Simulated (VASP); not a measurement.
# CdS (P6_3mc) in VASP: settings compared, part 2 of 2

VASP 6.6.1.

## 3. Relaxation of cell and atoms, PBEsol

Contents of INCAR:

```
SYSTEM = CdS
  PREC = Accurate
  ENCUT = 600
  EDIFF = 1E-6
  ISMEAR = 0
  SIGMA = 0.01
  LREAL = .FALSE.
  LASPH = .TRUE.
  NELM = 80
  ALGO = Normal
  ISIF = 3
  LWAVE = .FALSE.
  LCHARG = .FALSE.
  GGA = PS
  IBRION = 2
  NSW = 100
  EDIFFG = -0.02
```

Contents of KPOINTS:

```
Automatic mesh
0
G
  12 12 4
  0 0 0
```

Contents of POSCAR:

```
CdS
1.0
    4.1500000000      0.0000000000      0.0000000000
   -2.0750000000      3.5940054257      0.0000000000
    0.0000000000      0.0000000000      6.7370000000
Cd S
2 2
Direct
    0.3333333333      0.6666666667      0.0000000000
    0.6666666667      0.3333333333      0.5000000000
    0.3333333333      0.6666666667      0.3750000000
    0.6666666667      0.3333333333      0.8750000000
```

Potentials or basis: VASP PAW PBE potentials, release 64 (Cd, S).

Launch:

```console
$ cat potpaw_PBE.64/Cd/POTCAR potpaw_PBE.64/S/POTCAR > POTCAR
$ mpirun -np 1 vasp_std > vasp.out
```

OUTCAR:

```text
SYSTEM = CdS
   PREC = Accurate
   ENCUT = 600
   EDIFF = 1E-6
   ISMEAR = 0
   LREAL = .FALSE.
   LASPH = .TRUE.
   NELM = 80
   ISIF = 3
   GGA = PS
   IBRION = 2
   NSW = 100
   EDIFFG = -0.02

 ion  position               nearest neighbor table
   1  0.333  0.667  0.000-   3 2.53   4 2.54   4 2.54   4 2.54
   2  0.667  0.333  0.500-   4 2.53   3 2.54   3 2.54   3 2.54
   3  0.333  0.667  0.375-   1 2.53   2 2.54   2 2.54   2 2.54
   4  0.667  0.333  0.875-   2 2.53   1 2.54   1 2.54   1 2.54

  LATTYP: Found a hexagonal cell.
 ALAT       =     4.1500000000
 C/A-ratio  =     1.6233734940

  Lattice vectors:

 A1 = (   4.1500000000,   0.0000000000,   0.0000000000)
 A2 = (  -2.0750000000,   3.5940054257,   0.0000000000)
 A3 = (   0.0000000000,   0.0000000000,   6.7370000000)

Analysis of symmetry for initial positions (statically):
=====================================================================
 Subroutine PRICEL returns:
 Original cell was already a primitive cell.

 Routine SETGRP: Setting up the symmetry group for a
 hexagonal supercell.

 Subroutine GETGRP returns: Found 12 space group operations
 (whereof  6 operations were pure point group operations)
 out of a pool of 24 trial point group operations.

The static configuration has the point symmetry C_3v.
 The point group associated with its full space group is C_6v.

Analysis of symmetry for dynamics (positions and initial velocities):
=====================================================================
 Subroutine PRICEL returns:
 Original cell was already a primitive cell.

 Routine SETGRP: Setting up the symmetry group for a
 hexagonal supercell.

 Subroutine GETGRP returns: Found 12 space group operations
 (whereof  6 operations were pure point group operations)
 out of a pool of 24 trial point group operations.

The dynamic configuration has the point symmetry C_3v.
 The point group associated with its full space group is C_6v.
[... 129 lines left out ...]
   LHFCALC =     F    Hartree Fock is set to
   AEXX    =    0.0000 exact exchange contribution
   IVDW    =     0    specifies the selected vdW correction
   LEPSILON=     F    determine dielectric tensor
   LRPA    =     F    only Hartree local field effects (RPA)
 conjugate gradient relaxation of ions
 non-spin polarized calculation
 Gauss-broadening in eV      SIGMA  =   0.01
  energy-cutoff  :      600.00
  volume of cell :      100.48
 maximum number of plane-waves:      3378
 NGX is ok and might be reduce to    36

--------------------------------------- Ionic step        1  -------------------------------------------

 number of electron      36.0000008 magnetization

 Free energy of the ion-electron system (eV)
  ---------------------------------------------------
  ext. energy  EPLUGINS =         0.00000000
  ---------------------------------------------------
  free energy    TOTEN  =       -13.63133698 eV

  energy without entropy =      -13.63133698  energy(sigma->0) =      -13.63133698

------------------------ aborting loop because EDIFF is reached ----------------------------------------

  FORCE on cell =-STRESS in cart. coord.  units (eV):
  Direction    XX          YY          ZZ          XY          YZ          ZX
  --------------------------------------------------------------------------------------
  -------------------------------------------------------------------------------------
  Total       -0.5512048     -0.5512048     -0.1734290      0.0000000      0.0000000      0.0000000
  in kB       -8.7888124     -8.7888124     -2.7652795      0.0000000      0.0000000      0.0000000
  external PRESSURE =      -6.7809681 kB  Pullay stress =       0.0000000 kB
[... 63 lines left out ...]
--------------------------------------- Ionic step        3  -------------------------------------------

 number of electron      36.0000004 magnetization

 Free energy of the ion-electron system (eV)
  ---------------------------------------------------
  ext. energy  EPLUGINS =         0.00000000
  ---------------------------------------------------
  free energy    TOTEN  =       -13.63439855 eV

  energy without entropy =      -13.63439855  energy(sigma->0) =      -13.63439855

 E-fermi :   1.2432     XC(G=0):  -9.3648

 val. band max:        1.2006888286   @ k =   0.0000   0.0000   0.0000
 cond. band min:       2.2829673189   @ k =   0.0000   0.0000   0.0000
 fundamental gap:      1.0822784903
 Fermi energy:         1.2431943195

 k-point     1 :       0.0000    0.0000    0.0000
  band No.  band energies     occupation
      1     -11.1814      2.00000
      2     -10.7368      2.00000
      3      -6.5091      2.00000
      4      -6.4962      2.00000
      5      -6.4962      2.00000
      6      -6.4099      2.00000
[... 589 lines left out ...]
     21       6.5711      0.00000
     22       6.8525      0.00000

 [... further k-points ...]

------------------------ aborting loop because EDIFF is reached ----------------------------------------

  FORCE on cell =-STRESS in cart. coord.  units (eV):
  Direction    XX          YY          ZZ          XY          YZ          ZX
  --------------------------------------------------------------------------------------
  -------------------------------------------------------------------------------------
  Total       -0.0082467     -0.0082467      0.0541362      0.0000000     -0.0000000      0.0000000
  in kB       -0.1329840     -0.1329840      0.8729885      0.0000000     -0.0000000      0.0000000
  external PRESSURE =       0.2023402 kB  Pullay stress =       0.0000000 kB
[... 19 lines left out ...]
  FREE ENERGIE OF THE ION-ELECTRON SYSTEM (eV)
  ---------------------------------------------------
  free  energy   TOTEN  =       -13.6343985491 eV

  energy  without entropy=      -13.6343985491  energy(sigma->0) =      -13.63439855

 reached required accuracy - stopping structural energy minimisation
```

OSZICAR:

```text
N       E                     dE             d eps       ncg     rms          rms(c)
DAV:   1     0.268154214422E+03    0.26815E+03   -0.19167E+04  2508   0.168E+03
DAV:   2     0.135480978147E+01   -0.26680E+03   -0.26021E+03  2760   0.380E+02
DAV:   3    -0.144348657378E+02   -0.15790E+02   -0.15728E+02  3024   0.902E+01
DAV:   4    -0.146262153480E+02   -0.19135E+00   -0.19123E+00  2882   0.994E+00
[... 23 lines left out ...]
DAV:   2    -0.136350855413E+02    0.53033E-02   -0.15971E-02  2784   0.164E+00    0.210E-01
DAV:   3    -0.136345150796E+02    0.57046E-03   -0.16560E-03  2802   0.369E-01    0.177E-01
DAV:   4    -0.136344129181E+02    0.10216E-03   -0.14064E-04  2730   0.981E-02    0.303E-02
DAV:   5    -0.136343989087E+02    0.14009E-04   -0.60068E-05  3048   0.981E-02    0.143E-02
DAV:   6    -0.136343985491E+02    0.35959E-06   -0.60954E-06  2568   0.252E-02
   3 F= -.13634399E+02 E0= -.13634399E+02  d E =-.306157E-02
```

CONTCAR:

```text
CdS
   1.00000000000000
     4.1298018301492716    0.0000000000000000    0.0000000000000000
    -2.0649009150746358    3.5765132974993947   -0.0000000000000000
     0.0000000000000000    0.0000000000000000    6.7266833356688380
  Cd              S
     2     2
Direct
     0.3333333332999970    0.6666666667000030    0.9996487535714225
     0.6666666667000030    0.3333333332999970    0.4996487535714225
     0.3333333332999970    0.6666666667000030    0.3753512464285775
     0.6666666667000030    0.3333333332999970    0.8753512464285775

  0.00000000E+00  0.00000000E+00  0.00000000E+00
  0.00000000E+00  0.00000000E+00  0.00000000E+00
  0.00000000E+00  0.00000000E+00  0.00000000E+00
  0.00000000E+00  0.00000000E+00  0.00000000E+00
```

Run time: 4.2 min. Hardware: 1 thread of AMD EPYC 9R14 (Zen 4), shared host; peak memory 0.31 GiB.

What came out:

- Free energy: -13.6344 eV
- Relaxed volume: 24.84 Å³/atom
- Relaxed cell: a = 4.130 Å, b = 4.130 Å, c = 6.727 Å, α = 90.00°, β = 90.00°, γ = 120.00°
- Space group after relaxing (to 0.1 Å): P6_3mc (No. 186)
- Energy gained by relaxing: 0.8 meV/atom
- Ionic steps: 3
- Pressure after relaxing: 0.0 GPa
- Largest force after relaxing: 0.019 eV/Å
- Band gap on the k mesh: 1.08 eV

Forces on the atoms (eV/Å):
```
Cd   0.000  0.000 -0.019
Cd   0.000  0.000 -0.019
S    0.000  0.000  0.019
S    0.000  0.000  0.019
```

Stress tensor (GPa, compression positive):
```
-0.01  0.00  0.00
 0.00 -0.01  0.00
 0.00  0.00  0.09
```

The path:
```tsv
step	energy change (eV)	largest force (eV/Å)	pressure (GPa)	volume (Å³)
1	0.0000	0.0671	-0.68	100.48
2	-0.0027	0.0006	0.29	98.94
3	-0.0031	0.0192	0.02	99.36
```

Final structure:
```
Cd S
1.0
     4.12980    0.00000    0.00000
    -2.06490    3.57651    0.00000
     0.00000    0.00000    6.72668
Cd S
2 2
Direct
  0.33333 0.66667 0.99965
  0.66667 0.33333 0.49965
  0.33333 0.66667 0.37535
  0.66667 0.33333 0.87535
```

Levels at points of the mesh, in eV from the valence-band top:
```
           k point  band 16  band 17  band 18  band 19  band 20  band 21
(0.00, 0.00, 0.00)    -0.05     0.00     0.00     1.08     2.69     6.38
(0.50, 0.00, 0.00)    -1.91    -1.34    -0.77     3.63     3.77     4.97
(0.00, 0.00, 0.50)    -0.40    -0.40    -0.40     2.75     2.75     6.07
(0.50, 0.00, 0.50)    -1.37    -1.37    -1.37     3.35     3.35     5.27
```

Caveat: the PAW data sets were made with another functional, which shifts forces and pressure a little.
